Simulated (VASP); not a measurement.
# Na (Fm-3m) in VASP: further runs

The runs below take Na through relaxation of cell and atoms, with LDA.

All numbers are computed with VASP 6.6.1; they aren't measurements. Logs are shortened: lines on timing, memory, paths and dates and some standing lists are left out, and cuts for length are marked.

### Step 1. The cell of the first run

The structure is cubic, space group Fm-3m (No. 225). Conventional cell: a = 5.110 Å, b = 5.110 Å, c = 5.110 Å, α = 90.00°, β = 90.00°, γ = 90.00°. Na (site symmetry m-3m) has 12 Na at 3.61 Å within 4.7 Å.

This isn't the form of Na at room conditions, which is bcc.

### Step 2. Relaxation of cell and atoms, LDA, target pressure 1e-06 GPa, at which the enthalpy is minimised

The input, INCAR:

```
SYSTEM = Na
  ALGO = Normal
  EDIFF = 1E-7
  EDIFFG = -0.004
  ENCUT = 500
  GGA_COMPAT = .False.
  IBRION = 2
  ISIF = 3
  ISMEAR = 0
  LASPH = .True.
  LCHARG = .False.
  LREAL = .False.
  LWAVE = .False.
  NELM = 120
  NELMIN = 4
  NSW = 70
  PREC = Accurate
  PSTRESS = 9.999999999999999e-06
  SIGMA = 0.1
```

The input, KPOINTS:

```
k-points
0
Gamma
  22 22 22
  0 0 0
```

The input, POSCAR:

```
Na
1.0
    0.0000000000      2.5548853917      2.5548853917
    2.5548853917      0.0000000000      2.5548853917
    2.5548853917      2.5548853917      0.0000000000
Na
1
Direct
    0.0000000000      0.0000000000      0.0000000000
```

Potentials or basis: VASP PAW LDA potentials, release 64 (Na_pv).

Launch:

```bash
$ cat potpaw_LDA.64/Na_pv/POTCAR > POTCAR
$ mpirun -np 1 vasp_std > vasp.out
```

OUTCAR:

```text
SYSTEM = Na
   EDIFF = 1E-7
   EDIFFG = -0.004
   ENCUT = 500
   IBRION = 2
   ISIF = 3
   ISMEAR = 0
   LASPH = .True.
   LREAL = .False.
   NELM = 120
   NELMIN = 4
   NSW = 70
   PREC = Accurate
   PSTRESS = 9.999999999999999e-06

 ion  position               nearest neighbor table
   1  0.000  0.000  0.000-

  LATTYP: Found a face centered cubic cell.
 ALAT       =     5.1097707834

  Lattice vectors:

 A1 = (   0.0000000000,   2.5548853917,   2.5548853917)
 A2 = (   2.5548853917,   0.0000000000,   2.5548853917)
 A3 = (   2.5548853917,   2.5548853917,   0.0000000000)

Analysis of symmetry for initial positions (statically):
=====================================================================
 Subroutine PRICEL returns:
 Original cell was already a primitive cell.

 Routine SETGRP: Setting up the symmetry group for a
 face centered cubic supercell.

 Subroutine GETGRP returns: Found 48 space group operations
 (whereof 48 operations were pure point group operations)
 out of a pool of 48 trial point group operations.

The static configuration has the point symmetry O_h .

Analysis of symmetry for dynamics (positions and initial velocities):
=====================================================================
 Subroutine PRICEL returns:
 Original cell was already a primitive cell.

 Routine SETGRP: Setting up the symmetry group for a
 face centered cubic supercell.

 Subroutine GETGRP returns: Found 48 space group operations
 (whereof 48 operations were pure point group operations)
 out of a pool of 48 trial point group operations.

The dynamic configuration has the point symmetry O_h .

 Subroutine INISYM returns: Found 48 space group operations
 (whereof 48 operations are pure point group operations),
 and found     1 'primitive' translations

----------------------------------------------------------------------------------------

                                     Primitive cell

  volume of cell :      33.3537

  direct lattice vectors                    reciprocal lattice vectors
     0.000000000  2.554885392  2.554885392    -0.195703495  0.195703495  0.195703495
     2.554885392  0.000000000  2.554885392     0.195703495 -0.195703495  0.195703495
     2.554885392  2.554885392  0.000000000     0.195703495  0.195703495 -0.195703495

  length of vectors
     3.613153571  3.613153571  3.613153571     0.338968396  0.338968396  0.338968396

  position of ions in fractional coordinates (direct lattice)
     0.000000000  0.000000000  0.000000000

  ion indices of the primitive-cell ions
   primitive index   ion index
                 1           1

----------------------------------------------------------------------------------------

 KPOINTS: k-points

Automatic generation of k-mesh.
 Grid dimensions read from file:
 generate k-points for:   22   22   22

 Generating k-lattice:

  Cartesian coordinates                     Fractional coordinates (reciprocal lattice)
    -0.008895613  0.008895613  0.008895613     0.045454545  0.000000000  0.000000000
     0.008895613 -0.008895613  0.008895613     0.000000000  0.045454545  0.000000000
     0.008895613  0.008895613 -0.008895613     0.000000000  0.000000000  0.045454545

  Length of vectors
     0.015407654  0.015407654  0.015407654

  Shift w.r.t. Gamma in fractional coordinates (k-lattice)
     0.000000000  0.000000000  0.000000000

 Subroutine IBZKPT returns following result:
 ===========================================

 Found    328 irreducible k-points:

 Following reciprocal coordinates:
            Coordinates               Weight
  0.000000  0.000000  0.000000      1.000000
[... 41 lines left out ...]
   NELM   =    120;   NELMIN=  4; NELMDL= -5     # of ELM steps
   EDIFF  = 0.1E-06   stopping-criterion for ELM
   LREAL  =      F    real-space projection
   EDIFFG = -.4E-02   stopping-criterion for IOM
   NSW    =     70    number of steps for IOM
   IBRION =      2    ionic relax: 0-MD 1-quasi-New 2-CG
   NFREE  =      1    steps in history (QN), initial steepest desc. (CG)
   ISIF   =      3    stress and relaxation
   ISYM   =      2    0-nonsym 1-usesym 2-fastsym
   POTIM  = 0.5000    time-step for ionic-motion
   TEBEG  =    0.0;   TEEND  =   0.0 temperature during run
   PSTRESS=    0.0 pullay stress
   NELECT =       7.0000    total number of electrons
   NUPDOWN=      -1.0000    fix difference up-down
   EMIN   =  10.00;   EMAX   =-10.00  energy-range for DOS
   EFERMI =   0.00;   METHOD = LEGACY
   ISMEAR =     0;   SIGMA  =   0.10  broadening in eV -4-tet -1-fermi 0-gaus
   EFERMI_NEDOS =   21; number of points for ismear=-14 and -15
   IALGO  =     38    algorithm
   IMIX   =      4    mixing-type and parameters
     AMIX     =   0.40;   BMIX     =  1.00
     AMIX_MAG =   1.60;   BMIX_MAG =  1.00
  volume/ion in A,a.u.               =      33.35       225.08
  Fermi-wavevector in a.u.,A,eV,Ry     =   0.972880  1.838477 12.877862  0.946496
  Thomas-Fermi vector in A             =   2.103215
   LORBIT       =      0    0 simple, 1 ext, 2 COOP (PROOUT), +10 PAW based schemes
   GGA     = CA    functional components
   LHFCALC =     F    Hartree Fock is set to
   AEXX    =    0.0000 exact exchange contribution
   IVDW    =     0    specifies the selected vdW correction
   LEPSILON=     F    determine dielectric tensor
   LRPA    =     F    only Hartree local field effects (RPA)
 conjugate gradient relaxation of ions
 non-spin polarized calculation
 Gauss-broadening in eV      SIGMA  =   0.10
  energy-cutoff  :      500.00
  volume of cell :       33.35
 maximum number of plane-waves:       876
   NGX = 13   NGY = 13   NGZ = 13

--------------------------------------- Ionic step        1  -------------------------------------------

 number of electron       6.9999992 magnetization

 Free energy of the ion-electron system (eV)
  ---------------------------------------------------
  ext. energy  EPLUGINS =         0.00000000
  ---------------------------------------------------
  free energy    TOTEN  =        -1.45556656 eV

  energy without entropy =       -1.45281909  energy(sigma->0) =       -1.45419283

------------------------ aborting loop because EDIFF is reached ----------------------------------------

  FORCE on cell =-STRESS in cart. coord.  units (eV):
  Direction    XX          YY          ZZ          XY          YZ          ZX
  --------------------------------------------------------------------------------------
  -------------------------------------------------------------------------------------
  Total       -0.0062150     -0.0062150     -0.0062150      0.0000000      0.0000000      0.0000000
  in kB       -0.2985437     -0.2985437     -0.2985437      0.0000000      0.0000000      0.0000000
  external PRESSURE =      -0.2985537 kB  Pullay stress =       0.0000100 kB

 VOLUME and BASIS-vectors are now :
 -----------------------------------------------------------------------------
  energy-cutoff  :      500.00
  volume of cell :       33.35
      direct lattice vectors                 reciprocal lattice vectors
     0.000000000  2.554885392  2.554885392    -0.195703495  0.195703495  0.195703495
     2.554885392  0.000000000  2.554885392     0.195703495 -0.195703495  0.195703495
     2.554885392  2.554885392  0.000000000     0.195703495  0.195703495 -0.195703495

 POSITION                                       TOTAL-FORCE (eV/Angst)
 -----------------------------------------------------------------------------------
      0.00000      0.00000      0.00000        -0.000000      0.000000     -0.000000
 -----------------------------------------------------------------------------------
    total drift:                               -0.000000     -0.000000     -0.000000

  FREE ENERGIE OF THE ION-ELECTRON SYSTEM (eV)
  ---------------------------------------------------
  free  energy   TOTEN  =        -1.4555665604 eV

  energy  without entropy=       -1.4528190897  energy(sigma->0) =       -1.45419283

  enthalpy is  TOTEN    =        -1.4555663522 eV   P V=        0.0000002082

--------------------------------------- Ionic step        2  -------------------------------------------

 number of electron       6.9999992 magnetization

 Free energy of the ion-electron system (eV)
  ---------------------------------------------------
  ext. energy  EPLUGINS =         0.00000000
  ---------------------------------------------------
  free energy    TOTEN  =        -1.45557154 eV

  energy without entropy =       -1.45282496  energy(sigma->0) =       -1.45419825

 E-fermi :   0.4874     XC(G=0):  -7.0335

 val. band max:        0.4860035658   @ k =   0.5000   0.3182   0.0909
 cond. band min:       0.5147314497   @ k =   0.5000   0.1364   0.0455
 fundamental gap:      0.0287278839
 Fermi energy:         0.4873567536

 k-point     1 :       0.0000    0.0000    0.0000
  band No.  band energies     occupation
      1     -24.3872      2.00000
      2     -24.3872      2.00000
      3     -24.3872      2.00000
      4      -3.0422      2.00000
      5      12.1588      0.00000
      6      12.1588      0.00000
      7      12.1588      0.00000
[... 221 lines left out ...]
 k-point    24 :      -0.4545    0.0455    0.0000
  band No.  band energies     occupation
      1     -24.4387      2.00000
      2     -24.3951      2.00000
      3     -24.3943      2.00000
      4       0.7736      0.00005
      5       1.8749      0.00000
      6      10.4215      0.00000
      7      11.0607      0.00000

 [... further k-points ...]
[... 5 lines left out ...]
  --------------------------------------------------------------------------------------
  -------------------------------------------------------------------------------------
  Total       -0.0027949     -0.0027949     -0.0027949     -0.0000000      0.0000000     -0.0000000
  in kB       -0.1343768     -0.1343768     -0.1343768     -0.0000000      0.0000000     -0.0000000
  external PRESSURE =      -0.1343868 kB  Pullay stress =       0.0000100 kB

 VOLUME and BASIS-vectors are now :
 -----------------------------------------------------------------------------
  energy-cutoff  :      500.00
  volume of cell :       33.32
      direct lattice vectors                 reciprocal lattice vectors
    -0.000000000  2.554119339  2.554119339    -0.195762192  0.195762192  0.195762192
     2.554119339  0.000000000  2.554119339     0.195762192 -0.195762192  0.195762192
     2.554119339  2.554119339  0.000000000     0.195762192  0.195762192 -0.195762192

 POSITION                                       TOTAL-FORCE (eV/Angst)
 -----------------------------------------------------------------------------------
      2.55412      0.00000      2.55412        -0.000000      0.000000     -0.000000
 -----------------------------------------------------------------------------------
    total drift:                                0.000000     -0.000000      0.000000

  FREE ENERGIE OF THE ION-ELECTRON SYSTEM (eV)
  ---------------------------------------------------
  free  energy   TOTEN  =        -1.4555715367 eV

  energy  without entropy=       -1.4528249550  energy(sigma->0) =       -1.45419825

  enthalpy is  TOTEN    =        -1.4555713287 eV   P V=        0.0000002080

 reached required accuracy - stopping structural energy minimisation
```

It took 57 s on 1 thread of Intel Xeon 8481C, shared host; peak memory 0.18 GiB.

Results:

```yaml
Free_energy: -1.4556 eV
Relaxed_volume: 33.32 Å³/atom
Relaxed_cell: a = 3.612 Å, b = 3.612 Å, c = 3.612 Å, α = 60.00°, β = 60.00°, γ = 60.00°
Space_group_after_relaxing_to_0.1_Å: Fm-3m (No. 225)
Energy_change_on_relaxing_the_run_minimises_the_enthalpy: -0.0 meV/atom
Ionic_steps: 2
Pressure_after_relaxing: 0.0 GPa
Band_gap_on_the_k_mesh: zero (an odd number of electrons rules out a gap without spin polarisation)
```

Final structure:
```yaml
crystal:
  lattice:
    - [0.00000, 2.55412, 2.55412]
    - [2.55412, 0.00000, 2.55412]
    - [2.55412, 2.55412, 0.00000]
  atoms:
    - { symbol: Na, position: [0.00000, 0.00000, 0.00000] }
```

Caveat: the cell is relaxed towards a set pressure, so the run minimises the enthalpy, not the energy.

### Step 3. Relaxation of cell and atoms, LDA, target pressure 200 GPa, at which the enthalpy is minimised

This run uses another cell than the first one, of 8.11 Å³/atom.

The input, INCAR:

```
  ALGO = Normal
  EDIFF = 1E-7
  EDIFFG = -0.002
  ENCUT = 500
  GGA = CA
  GGA_COMPAT = F
  IBRION = 2
  ISIF = 3
  ISMEAR = 0
  LASPH = T
  LCHARG = F
  LREAL = F
  LWAVE = F
  NELM = 120
  NELMIN = 4
  NSW = 100
  PREC = Accurate
  PSTRESS = 2000.0
  SIGMA = 0.1
```

The input, KPOINTS:

```
k-points
0
Gamma
  22 22 22
```

The input, POSCAR:

```
Na
1.0
    0.0000000000      1.5948401036      1.5948401036
    1.5948401036      0.0000000000      1.5948401036
    1.5948401036      1.5948401036      0.0000000000
Na
1
Direct
    0.0000000000      0.0000000000      0.0000000000
```

Potentials or basis: VASP PAW LDA potentials, release 64 (Na_pv).

Launch:

```bash
$ cat potpaw_LDA.64/Na_pv/POTCAR > POTCAR
$ mpirun -np 1 vasp_std > vasp.out
```

Wall time 19 s (1 thread of Intel Xeon 8481C, shared host); peak memory 0.12 GiB.

The run converged. Its results:

- Free energy: 3.2723 eV
- Relaxed volume: 8.13 Å³/atom
- Relaxed cell: a = 2.257 Å, b = 2.257 Å, c = 2.257 Å, α = 60.00°, β = 60.00°, γ = 60.00°
- Space group after relaxing (to 0.1 Å): Fm-3m (No. 225)
- Energy change on relaxing (the run minimises the enthalpy): -21.7 meV/atom
- Ionic steps: 3
- Pressure after relaxing: 200.0 GPa
- Band gap on the k mesh: zero (an odd number of electrons rules out a gap without spin polarisation)

Step by step:
```
step  energy change (eV)  largest force (eV/Å)  pressure (GPa)  volume (Å³)
   1              0.0000                0.0000          201.10         8.11
   2             -0.0818                0.0000          196.76         8.18
   3             -0.0217                0.0000          200.01         8.13
```

Final structure:
```
CELL_PARAMETERS angstrom
0.00000 1.59597 1.59597
1.59597 0.00000 1.59597
1.59597 1.59597 0.00000
ATOMIC_POSITIONS crystal
Na 0.00000 0.00000 0.00000
```

Levels at points of the mesh, in eV from the Fermi level:
```tsv
k point	band 1	band 2	band 3	band 4	band 5	band 6	band 7
(0.00, 0.00, 0.00)	-27.49	-27.49	-27.49	-8.19	21.93	21.93	21.93
(0.50, 0.00, 0.00)	-30.15	-27.75	-27.75	1.30	2.00	19.41	19.41
(0.50, 0.50, 0.00)	-29.84	-28.28	-28.28	1.87	5.22	8.99	19.18
```

Caveat: the cell is relaxed towards a set pressure, so the run minimises the enthalpy, not the energy.

The gap in the log of VASP goes by the Fermi energy; the results here count the filled bands.